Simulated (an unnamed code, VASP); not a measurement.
**Li3ZrN2: VASP beside the unnamed code**

```xyz
6
Lattice="-2.1954 2.1954 3.9470 2.1954 -2.1954 3.9470 2.1954 2.1954 -3.9470" Properties=species:S:1:pos:R:3 pbc="T T T"
Li    0.0000    0.0000    0.0000
Li    2.1954    0.0000    1.9735
Li    0.0000    2.1954    1.9735
Zr    0.0000    0.0000    3.9470
N     0.0000    0.0000    1.9107
N     0.0000    0.0000    5.9834
```

Alike in both runs: task relaxation of cell and atoms; functional PBE; k mesh 12 × 12 × 12; occupations gaussian, width 0.1 eV; no spin polarisation.

|  | VASP | unnamed code |
| --- | --- | --- |
| version | VASP 6.6.1 | unnamed code |
| potentials or method | VASP PAW PBE potentials, release 64 (Li_sv, Zr_sv, N) | scalar-relativistic, plane waves, PAW |
| plane-wave cutoff (eV) | 600 | 420 |
| valence electrons in the cell | 31 | 31 |

VASP gave:

| Item | Value |
| --- | --- |
| gap on the k mesh at the Fermi level, each at its own relaxed structure (eV) | none |
| relaxed volume (Å³/atom) | 12.54 |
| relaxed length of the cell vector where the two differ most in proportion (Å) | 5.008 |

**Question.** Which values does the unnamed code return?

**Answer.** gap on the k mesh at the Fermi level, each at its own relaxed structure (eV): none; relaxed volume (Å³/atom): 12.61; relaxed length of the cell vector where the two differ most in proportion (Å): 5.012.

A gap of «none» marks a metal or a gap that the smearing closes.

Noted on VASP's run: the cutoff is under 1.25 times that of the potentials, so the pressure is a little rough.

Cost of the runs:

- unnamed code: 204 s of wall time on 1 thread of an Intel Xeon at 2.5 GHz (Skylake/Cascade Lake), started by `dft run input.yaml --threads 1 --pin off --max-ram 2560MiB --backend cpu --events-out ev --progress --plain --runs-dir out`.

Each time is that of a single run on a host shared with other jobs, which can slow it. The unnamed code's time covers its whole relaxation, of 6 steps. The unnamed code was a development build.
